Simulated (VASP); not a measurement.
# Si48H18O in VASP: a series of runs, part 2 of 2

VASP 6.6.1. Earlier steps stand in the parts before.

### 4 Single point, PBEsol

Input file INCAR:

```
SYSTEM = Si48H18O
PREC = Accurate
ENCUT = 520
EDIFF = 1E-6
ISMEAR = 0
SIGMA = 0.03
LREAL = Auto
LASPH = .True.
NELM = 120
ALGO = Normal
ISIF = 2
LWAVE = .False.
LCHARG = .False.
GGA = PS
NBANDS = 147
GGA_COMPAT = .False.
NELMDL = -8
```

Input file KPOINTS:

```
regular mesh
0
Gamma
  1 1 1
  0 0 0
```

Input file POSCAR:

```
Si48H18O
1.0
    7.6805938572      7.6805938572      0.0000000000
   -7.6805938572      7.6805938572      0.0000000000
    0.0000000000      0.0000000000     23.4276500000
Si H O
48 18 1
Direct
    0.6989848700      0.2977523900      0.4075764900
    0.8205421500      0.6802193200      0.4100899100
    0.0624844000      0.9420530300      0.4088325600
    0.3051137500      0.1919378100      0.4305529900
    0.9668112700      0.5362498800      0.4408440100
    0.2173101100      0.7864152800      0.4247193800
    0.4594013600      0.0307600100      0.4441845200
    0.5517109400      0.4453366200      0.4172786200
    0.8801090100      0.3896763800      0.3770304500
    0.8776792600      0.8730208200      0.3748544000
    0.1355195200      0.1261134700      0.3751192900
    0.3754870400      0.3633863800      0.3771946700
    0.1154202600      0.6248787500      0.3783295300
    0.3750942100      0.8896763700      0.3763649600
    0.6048866300      0.1165440400      0.3793422600
    0.6275248300      0.6211161200      0.3752050100
    0.0009501600      0.2524053300      0.3226314600
    0.0065099000      0.7487253500      0.3134418500
    0.2505252600     -0.0017890100      0.3128880400
    0.4995113100      0.2483179600      0.3151077000
    0.2485032800      0.4981957500      0.3242723000
    0.4987443000      0.7541642800      0.3227185300
    0.7442086600      0.0016656800      0.3226683400
    0.7514870000      0.4983131000      0.3133553800
    0.8730994400      0.1263542800      0.2646273000
    0.8774429200      0.6253254700      0.2577824700
    0.1250561500      0.8766075500      0.2565986100
    0.3752458600      0.1245393000      0.2573007600
    0.1263583500      0.3749325000      0.2629629000
    0.3741978700      0.6249010900      0.2649495600
    0.6256965200      0.8736957800      0.2625420400
    0.6224080200      0.3746427400      0.2585588600
    0.7503175800      0.2494839000      0.2030199800
    0.7497850300      0.7507514600      0.2023391600
   -0.0035188900      0.0032845200      0.2028432200
    0.2490638000      0.2512289900      0.2022212200
    0.0026575000      0.4981022900      0.2022177300
    0.2518844700      0.7480110100      0.2027190700
    0.5017009400     -0.0023176000      0.2021211500
    0.4971941500      0.5022747200      0.2031738900
    0.8750000000      0.3750000000      0.1455075500
    0.8750000000      0.8750000000      0.1455075500
    0.1250000000      0.1250000000      0.1455075500
    0.3750000000      0.3750000000      0.1455075500
    0.1250000000      0.6250000000      0.1455075500
    0.3750000000      0.8750000000      0.1455075500
    0.6250000000      0.1250000000      0.1455075500
    0.6250000000      0.6250000000      0.1455075500
    0.9516281900      0.2983718100      0.1067115100
    0.7983718100      0.4516281900      0.1067115100
    0.9516281900      0.7983718100      0.1067115100
    0.7983718100      0.9516281900      0.1067115100
    0.2016281900      0.0483718100      0.1067115100
    0.0483718100      0.2016281900      0.1067115100
    0.4516281900      0.2983718100      0.1067115100
    0.2983718100      0.4516281900      0.1067115100
    0.2016281900      0.5483718100      0.1067115100
    0.0483718100      0.7016281900      0.1067115100
    0.4516281900      0.7983718100      0.1067115100
    0.2983718100      0.9516281900      0.1067115100
    0.7016281900      0.0483718100      0.1067115100
    0.5483718100      0.2016281900      0.1067115100
    0.7016281900      0.5483718100      0.1067115100
    0.5483718100      0.7016281900      0.1067115100
    0.3111221000      0.8098937900      0.5094203400
    0.2561951100      0.2348484600      0.4872466700
    0.2507671900      0.7542935600      0.4926920600
```

Potentials or basis: VASP PAW PBE potentials, release 64 (Si, H, O).

Run with:

```bash
cat potpaw_PBE.64/Si/POTCAR potpaw_PBE.64/H/POTCAR potpaw_PBE.64/O/POTCAR > POTCAR
mpirun -np 1 vasp_gam > vasp.out
```

It took 25 min on 1 thread of Oxide Virtual Turin-like, shared host; peak memory 2 GiB.

Results (log left out):

```
Free energy   : -329.1070 eV
Largest force : 0.303 eV/Å
```

Forces in eV/Å, atoms in the order of the input:
```
Si  -0.108 -0.012 -0.191
Si   0.198  0.002 -0.229
Si   0.184  0.010 -0.200
Si   0.106 -0.006 -0.090
Si  -0.095  0.000 -0.064
Si  -0.070 -0.021  0.085
Si  -0.061 -0.002 -0.038
Si   0.084 -0.002 -0.134
Si  -0.078  0.011  0.064
Si   0.052 -0.020  0.040
Si   0.030 -0.020  0.033
Si   0.026  0.017  0.045
Si  -0.075 -0.031  0.060
Si  -0.033  0.003  0.060
Si  -0.044  0.010  0.056
Si   0.056  0.023  0.043
Si   0.002 -0.003  0.012
Si  -0.062  0.001  0.165
Si  -0.037 -0.070  0.105
Si   0.033  0.092  0.126
Si   0.001  0.002  0.010
Si  -0.006 -0.001  0.010
Si  -0.002  0.004  0.014
Si  -0.015 -0.019  0.195
Si   0.003 -0.004  0.001
Si  -0.004  0.018  0.000
Si  -0.008  0.001 -0.010
Si  -0.005 -0.011 -0.013
Si   0.002  0.000  0.002
Si   0.004  0.002  0.001
Si  -0.002  0.004  0.005
Si   0.000 -0.006 -0.002
Si   0.011 -0.001 -0.031
Si  -0.006 -0.004 -0.037
Si  -0.015  0.003 -0.034
Si  -0.008  0.004 -0.035
Si   0.010 -0.002 -0.036
Si   0.010  0.002 -0.031
Si   0.012  0.001 -0.033
Si  -0.013  0.000 -0.036
Si   0.196 -0.012  0.131
Si  -0.253  0.023  0.057
Si  -0.280 -0.005  0.095
Si  -0.245  0.031  0.068
Si   0.264  0.047  0.018
Si   0.290 -0.054  0.018
Si   0.218  0.010  0.090
Si  -0.191 -0.041  0.159
H   -0.135 -0.017 -0.053
H    0.126  0.005  0.002
H   -0.121  0.041  0.013
H    0.131 -0.017 -0.063
H   -0.123 -0.037  0.014
H    0.141  0.006 -0.069
H   -0.124  0.025  0.004
H    0.160 -0.009 -0.064
H   -0.162  0.021 -0.071
H    0.126  0.005  0.003
H   -0.160 -0.019 -0.083
H    0.127 -0.009  0.004
H   -0.132  0.015 -0.068
H    0.125 -0.003  0.002
H   -0.123 -0.030  0.008
H    0.142  0.025 -0.041
H    0.016  0.191  0.112
H   -0.026  0.001  0.052
O   -0.064 -0.168 -0.228
```

Levels at points of the mesh, in eV from the Fermi level:
```tsv
k point	band 106	band 107	band 108	band 109	band 110	band 111
(0.00, 0.00, 0.00)	-0.48	-0.21	-0.14	0.35	0.54	0.88
```

Caveat: the k points lie up to 0.58 Å⁻¹ apart; there is no dipole correction, which matters where the two faces differ; the PAW data sets were made with another functional, which shifts forces and pressure a little.

### 5 Overview

```csv
level,potentials or basis,largest force (eV/Å)
PBE+D3(BJ),"VASP PAW PBE potentials, release 64 (Si, H, O)",0.33
LDA,"VASP PAW LDA potentials, release 64 (Si, H, O)",0.71
PBEsol,"VASP PAW PBE potentials, release 64 (Si, H, O)",0.30
```

Alike in all rows: task single point; no spin polarisation; cell as given; k mesh 1 × 1 × 1; cutoff (eV) 520; smearing gaussian 0.03 eV.

Caveats: all runs use coarse meshes; there is no dipole correction, which matters where the two faces differ; the PAW data sets were made with another functional, which shifts forces and pressure a little (at least some runs).

Total energies depend on the potentials used, so only differences within one code and one set of settings carry meaning.
